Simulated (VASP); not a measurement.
# C in VASP: single point with PBE+D3(BJ)

Aim: the single point of C with PBE+D3(BJ).

All numbers are computed with VASP 6.6.1; they aren't measurements. Logs are shortened: lines on timing, memory, paths and dates and some standing lists are left out, and cuts for length are marked.

## (1) The cell of the first run

The cell holds a slab with vacuum, 32 atoms: a = 9.864 Å, b = 9.864 Å, c = 12.000 Å, α = 90.00°, β = 90.00°, γ = 120.00°.

## (2) Single point, PBE+D3(BJ)

The input, INCAR:

```
SYSTEM = C
ALGO = Normal
EDIFF = 1E-6
ENCUT = 520
GGA = PE
GGA_COMPAT = .False.
ISIF = 2
ISMEAR = -1
IVDW = 12
LASPH = .True.
LCHARG = .True.
LELF = .True.
LREAL = Auto
LVHAR = .True.
LWAVE = .False.
NBANDS = 86
NELM = 120
NELMDL = -8
PREC = Accurate
SIGMA = 0.02
```

The input, KPOINTS:

```
k-points
0
Gamma
  1 1 1
  0 0 0
```

The input, POSCAR:

```
C
1.0
    9.8640000000      0.0000000000      0.0000000000
   -4.9320000000      8.5424750000      0.0000000000
    0.0000000000      0.0000000000     12.0000000000
C
32
Direct
   -0.0208431290     -0.0264794454      0.0926500000
    0.1367591301      0.0484168815      0.0938416667
   -0.0272032860      0.2196201920      0.0679916667
    0.1410561016      0.2994682454      0.0799583333
   -0.0188410186      0.4749092037      0.1001916667
    0.1449076902      0.5565834258      0.1032833333
   -0.0169937877      0.7325979883      0.1239833333
    0.1627665285      0.8195517107      0.1279500000
    0.2391796220     -0.0088264818      0.1087666667
    0.4035294354      0.0587417581      0.0908250000
    0.2248203944      0.2185783394      0.0839750000
    0.3973470933      0.3101443083      0.1032333333
    0.2262402059      0.4739727070      0.0774583333
    0.3893699032      0.5487519718      0.0897333333
    0.2414684709      0.7269555954      0.1119583333
    0.4020241391      0.8075762586      0.0901833333
    0.4835550279     -0.0268072192      0.0881250000
    0.6492692760      0.0526545293      0.0933083333
    0.4875558856      0.2311742206      0.0995416667
    0.6401221582      0.3150375038      0.0824166667
    0.4773233459      0.4801535855      0.0957583333
    0.6437426307      0.5629516036      0.1117250000
    0.4739103228      0.7160688208      0.1083916667
    0.6423575506      0.8009154256      0.1072083333
    0.7230911042     -0.0333392840      0.1002250000
    0.8998041081      0.0617736663      0.0904666667
    0.7266050886      0.2228979306      0.0811833333
    0.8891519445      0.2989648784      0.0995916667
    0.7275256228      0.4778006374      0.0980000000
    0.8877401823      0.5554479235      0.1211333333
    0.7250856567      0.7227179477      0.1205666667
    0.8906512669      0.8093438962      0.0980583333
```

Potentials or basis: VASP PAW PBE potentials, release 64 (C).

Started as:

```console
> cat potpaw_PBE.64/C/POTCAR > POTCAR
> mpirun -np 1 vasp_gam > vasp.out
```

OUTCAR:

```text
SYSTEM = C
   EDIFF = 1E-6
   ENCUT = 520
   GGA = PE
   ISIF = 2
   ISMEAR = -1
   IVDW = 12
   LASPH = .True.
   LREAL = Auto
   NELM = 120
   NELMDL = -8
   PREC = Accurate
 IVDW          = 12

 ion  position               nearest neighbor table
   1  0.979  0.974  0.093-   2 1.35  32 1.41  26 1.43
   2  0.137  0.048  0.094-   1 1.35   9 1.39  11 1.46
   3  0.973  0.220  0.068-  26 1.38  28 1.44   4 1.45
   4  0.141  0.299  0.080-  11 1.41   3 1.45  13 1.49
   5  0.981  0.475  0.100-   6 1.40  28 1.50  30 1.51
   6  0.145  0.557  0.103-   5 1.40  13 1.43  15 1.46
[... 24 lines left out ...]
  31  0.725  0.723  0.121-  22 1.37  24 1.38  32 1.44
  32  0.891  0.809  0.098-   1 1.41  31 1.44   7 1.48

  LATTYP: Found a hexagonal cell.
 ALAT       =     9.8640000000
 C/A-ratio  =     1.2165450122

  Lattice vectors:

 A1 = (   9.8640000000,   0.0000000000,   0.0000000000)
 A2 = (  -4.9320000000,   8.5424750000,   0.0000000000)
 A3 = (   0.0000000000,   0.0000000000,  12.0000000000)

Analysis of symmetry for initial positions (statically):
=====================================================================
 Subroutine PRICEL returns:
 Original cell was already a primitive cell.

 Routine SETGRP: Setting up the symmetry group for a
 hexagonal supercell.

 Subroutine GETGRP returns: Found  1 space group operations
 (whereof  1 operations were pure point group operations)
 out of a pool of 24 trial point group operations.

The static configuration has the point symmetry C_1 .

Analysis of symmetry for dynamics (positions and initial velocities):
=====================================================================
 Subroutine PRICEL returns:
 Original cell was already a primitive cell.

 Routine SETGRP: Setting up the symmetry group for a
 hexagonal supercell.

 Subroutine GETGRP returns: Found  1 space group operations
 (whereof  1 operations were pure point group operations)
 out of a pool of 24 trial point group operations.

The dynamic configuration has the point symmetry C_1 .

 Subroutine INISYM returns: Found  1 space group operations
 (whereof  1 operations are pure point group operations),
 and found     1 'primitive' translations

----------------------------------------------------------------------------------------

                                     Primitive cell

  volume of cell :    1011.1557

  direct lattice vectors                    reciprocal lattice vectors
     9.864000000  0.000000000  0.000000000     0.101378751  0.058531046  0.000000000
    -4.932000000  8.542475000  0.000000000     0.000000000  0.117062093  0.000000000
     0.000000000  0.000000000 12.000000000     0.000000000  0.000000000  0.083333333

  length of vectors
     9.864000000  9.864000361 12.000000000     0.117062097  0.117062093  0.083333333

  position of ions in fractional coordinates (direct lattice)
     0.979156871  0.973520555  0.092650000
     0.136759130  0.048416882  0.093841667
     0.972796714  0.219620192  0.067991667
     0.141056102  0.299468245  0.079958333
     0.981158981  0.474909204  0.100191667
     0.144907690  0.556583426  0.103283333
[... 24 lines left out ...]
     0.725085657  0.722717948  0.120566667
     0.890651267  0.809343896  0.098058333

  ion indices of the primitive-cell ions
   primitive index   ion index
                 1           1
                 2           2
                 3           3
                 4           4
                 5           5
                 6           6
[... 24 lines left out ...]
                31          31
                32          32

----------------------------------------------------------------------------------------

 KPOINTS: k-points

Automatic generation of k-mesh.
 Grid dimensions read from file:
 generate k-points for:    1    1    1

 Generating k-lattice:

  Cartesian coordinates                     Fractional coordinates (reciprocal lattice)
     0.101378751  0.058531046  0.000000000     1.000000000  0.000000000  0.000000000
     0.000000000  0.117062093  0.000000000     0.000000000  1.000000000  0.000000000
     0.000000000  0.000000000  0.083333333     0.000000000  0.000000000  1.000000000

  Length of vectors
     0.117062097  0.117062093  0.083333333

  Shift w.r.t. Gamma in fractional coordinates (k-lattice)
     0.000000000  0.000000000  0.000000000

 Subroutine IBZKPT returns following result:
 ===========================================

 Found      1 irreducible k-points:

 Following reciprocal coordinates:
            Coordinates               Weight
  0.000000  0.000000  0.000000      1.000000
   k-points           NKPTS =      1   k-points in BZ     NKDIM =      1   number of bands    NBANDS=     86
   number of dos      NEDOS =    301   number of ions     NIONS =     32
   total plane-waves  NPLWV = 576000
   dimension x,y,z NGX =    80 NGY =   80 NGZ =   90
   dimension x,y,z NGXF=   160 NGYF=  160 NGZF=  180
   ions per type =              32
   NGX,Y,Z   is equivalent  to a cutoff of  13.48, 13.48, 12.47 a.u.
   NGXF,Y,Z  is equivalent  to a cutoff of  26.97, 26.97, 24.94 a.u.
 SYSTEM =  C
   PREC   = accura    normal or accurate (medium, high low for compatibility)
   ISTART =      0    job   : 0-new  1-cont  2-samecut
   ICHARG =      2    charge: 1-file 2-atom 10-const
   ISPIN  =      1    spin polarized calculation?
   LNONCOLLINEAR =      F non collinear calculations
   LSORBIT =      F    spin-orbit coupling
   LASPH  =      T    aspherical Exc in radial PAW
   ENCUT  =  520.0 eV  38.22 Ry    6.18 a.u.  18.34 18.34 22.31*2*pi/ulx,y,z
   NELM   =    120;   NELMIN=  2; NELMDL= -8     # of ELM steps
   EDIFF  = 0.1E-05   stopping-criterion for ELM
   LREAL  =      T    real-space projection
   EDIFFG = 0.1E-04   stopping-criterion for IOM
   NSW    =      0    number of steps for IOM
   IBRION =     -1    ionic relax: 0-MD 1-quasi-New 2-CG
   NFREE  =      0    steps in history (QN), initial steepest desc. (CG)
   ISIF   =      2    stress and relaxation
   ISYM   =      2    0-nonsym 1-usesym 2-fastsym
   POTIM  = 0.5000    time-step for ionic-motion
   TEBEG  =    0.0;   TEEND  =   0.0 temperature during run
   PSTRESS=    0.0 pullay stress
   NELECT =     128.0000    total number of electrons
   NUPDOWN=      -1.0000    fix difference up-down
   EMIN   =  10.00;   EMAX   =-10.00  energy-range for DOS
   EFERMI =   0.00;   METHOD = LEGACY
   ISMEAR =    -1;   SIGMA  =   0.02  broadening in eV -4-tet -1-fermi 0-gaus
   EFERMI_NEDOS =   21; number of points for ismear=-14 and -15
   IALGO  =     38    algorithm
   IMIX   =      4    mixing-type and parameters
     AMIX     =   0.40;   BMIX     =  1.00
     AMIX_MAG =   1.60;   BMIX_MAG =  1.00
  volume/ion in A,a.u.               =      31.60       213.24
  Fermi-wavevector in a.u.,A,eV,Ry     =   0.822001  1.553356  9.193253  0.675685
  Thomas-Fermi vector in A             =   1.933259
   LORBIT       =      0    0 simple, 1 ext, 2 COOP (PROOUT), +10 PAW based schemes
   GGA     = PE    functional components
   LHFCALC =     F    Hartree Fock is set to
   AEXX    =    0.0000 exact exchange contribution
   IVDW    =    12    specifies the selected vdW correction
   LEPSILON=     F    determine dielectric tensor
   LRPA    =     F    only Hartree local field effects (RPA)
 non-spin polarized calculation
  energy-cutoff  :      520.00
  volume of cell :     1011.16
 maximum number of plane-waves:     13637
 NGX is ok and might be reduce to    80

 number of electron     128.0000000 magnetization

 Free energy of the ion-electron system (eV)
  ---------------------------------------------------
  ext. energy  EPLUGINS =         0.00000000
  ---------------------------------------------------
  free energy    TOTEN  =      -290.37134906 eV

  energy without entropy =     -290.37134906  energy(sigma->0) =     -290.37134906

 E-fermi :  -3.3178     XC(G=0):  -3.6000

 val. band max:       -3.8043191341   @ k =   0.0000   0.0000   0.0000
 cond. band min:      -0.3919496826   @ k =   0.0000   0.0000   0.0000
 fundamental gap:      3.4123694515
 Fermi energy:        -3.3178039871

 k-point     1 :       0.0000    0.0000    0.0000
  band No.  band energies     occupation
      1     -21.2578      2.00000
      2     -20.0532      2.00000
      3     -19.9123      2.00000
      4     -19.8682      2.00000
      5     -19.7445      2.00000
      6     -19.6104      2.00000
[... 68 lines left out ...]
     75       2.6026      0.00000
     76       3.2793      0.00000
 [bands above 76 left out]

------------------------ aborting loop because EDIFF is reached ----------------------------------------

 Edisp (eV)   -2.83431

 E8    (eV) :    -0.8831

  FORCE on cell =-STRESS in cart. coord.  units (eV):
  Direction    XX          YY          ZZ          XY          YZ          ZX
  --------------------------------------------------------------------------------------
  -------------------------------------------------------------------------------------
  Total       1.51632    -6.45368    -4.90523     1.87853    -1.44153    -0.38002
  in kB       2.40261   -10.22587    -7.77235     2.97653    -2.28410    -0.60215
  external pressure =       -5.20 kB  Pullay stress =        0.00 kB

 VOLUME and BASIS-vectors are now :
 -----------------------------------------------------------------------------
  energy-cutoff  :      520.00
  volume of cell :     1011.16
      direct lattice vectors                 reciprocal lattice vectors
     9.864000000  0.000000000  0.000000000     0.101378751  0.058531046  0.000000000
    -4.932000000  8.542475000  0.000000000     0.000000000  0.117062093  0.000000000
     0.000000000  0.000000000 12.000000000     0.000000000  0.000000000  0.083333333

 POSITION                                       TOTAL-FORCE (eV/Angst)
 -----------------------------------------------------------------------------------
      4.85700      8.31627      1.11180        -2.782834     -0.868671     -0.213532
      1.11020      0.41360      1.12610         3.134899      4.806763     -0.172638
      8.51250      1.87610      0.81590         0.848144      0.920793      3.514842
     -0.08560      2.55820      0.95950        -0.702443      2.581830     -1.844341
      7.33590      4.05690      1.20230        -2.905606     -1.311068      2.165623
     -1.31570      4.75460      1.23940         1.103394      1.040112     -1.028217
[... 24 lines left out ...]
      3.58780      6.17380      1.44680         1.392806      1.391509     -2.179067
      4.79370      6.91380      1.17670         2.657384     -1.134268      3.205613
 -----------------------------------------------------------------------------------
    total drift:                                0.036452     -0.020599      0.034915

  FREE ENERGIE OF THE ION-ELECTRON SYSTEM (eV)
  ---------------------------------------------------
  free  energy   TOTEN  =      -293.2056609209 eV

  energy  without entropy=     -293.2056609209  energy(sigma->0) =     -293.20566092
```

It took 4.8 min on 1 thread of Intel Xeon 8481C, shared host; peak memory 0.92 GiB.

Results:

```yaml
Free_energy: -293.2057 eV
Largest_force: 6.307 eV/Å
Dispersion_energy_per_atom: -0.089 eV
```

Forces in eV/Å, atoms in the order of the input:
```
C   -2.783 -0.869 -0.214
C    3.135  4.807 -0.173
C    0.848  0.921  3.515
C   -0.702  2.582 -1.844
C   -2.906 -1.311  2.166
C    1.103  1.040 -1.028
C    0.334 -1.312 -0.860
C   -2.406 -1.402 -1.729
C    1.866 -5.687 -0.047
C   -1.288  2.491  1.195
C    0.709  0.857  1.331
C   -1.071 -0.752 -1.694
C   -0.037 -2.675  1.605
C   -2.238  3.597  0.723
C   -3.832  0.007 -0.158
C   -0.246 -0.695  1.862
C   -0.402 -0.109  0.250
C   -2.833  1.965 -1.292
C   -4.128 -2.784 -1.089
C    6.252 -0.515  0.651
C    2.881 -3.837  1.209
C    0.672 -2.389 -0.730
C    1.175  1.039 -2.418
C   -1.865  0.608  1.125
C    3.342  1.573 -0.263
C   -1.836 -3.848 -0.810
C   -0.546  0.118  1.672
C    0.314  3.309 -3.438
C   -1.339  0.796  1.185
C    3.775  2.218 -1.728
C    1.393  1.392 -2.179
C    2.657 -1.134  3.206
```

Caveat: the k points lie up to 0.74 Å⁻¹ apart; the atoms stand as in a frame of molecular dynamics; there is no dipole correction, which matters where the two faces differ.
